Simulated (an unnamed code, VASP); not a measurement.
One calculation of GaSb, two programs

```
Ga Sb
1.0
    -1.59949    2.80018    3.11117
     1.59949   -2.80018    3.11117
     1.59949    2.80018   -3.11117
Ga Sb
1 1
Direct
  0.00000 0.00000 0.00000
  0.50000 0.50000 0.00000
```

Change from the starting cell: volume 27.869 Å^3 an atom, stretch along a over the lengths across it, relative to the relaxed cell 0.9230.

Alike in both runs: task single point; functional PBE; k mesh 18 × 18 × 18; occupations gaussian, width 0.15 eV; no spin polarisation.

|  | VASP | unnamed code |
| --- | --- | --- |
| version | VASP 6.6.1 | unnamed code |
| potentials or method | VASP PAW PBE potentials, release 64 (Ga_d, Sb) | scalar-relativistic, plane waves, PAW |
| plane-wave cutoff (eV) | 520 | 420 |
| valence electrons in the cell | 18 | 28 |

```tsv
	VASP	unnamed code	unnamed code less VASP
gap on the k mesh at the Fermi level (eV)	none	none	-
pressure (GPa)	-5.2	-5.2	+0.02
traceless stress, the component that is largest in VASP (GPa)	-1.59	-1.61	-0.018
```

A gap of «none» marks a metal or a gap that the smearing closes. The functional is the same, so the differences come from potentials, cutoffs and numerics. VASP's potentials hold 18 valence electrons a cell and the unnamed code's 28, so a difference there can come from the potentials and not from the codes.

Neither program's run includes spin-orbit coupling.

How long it took:

- unnamed code: 16 s of wall time on 2 threads of an Intel Xeon Platinum 8488C (Sapphire Rapids), started by `dft run input.yaml --threads 2 --pin off --max-ram 4096MiB --backend cpu --events-out ev --progress --plain --runs-dir out`.

Each run was timed once on a host shared with other jobs, which can slow it. A run may also have computed things that aren't shown. The unnamed code was a development build.
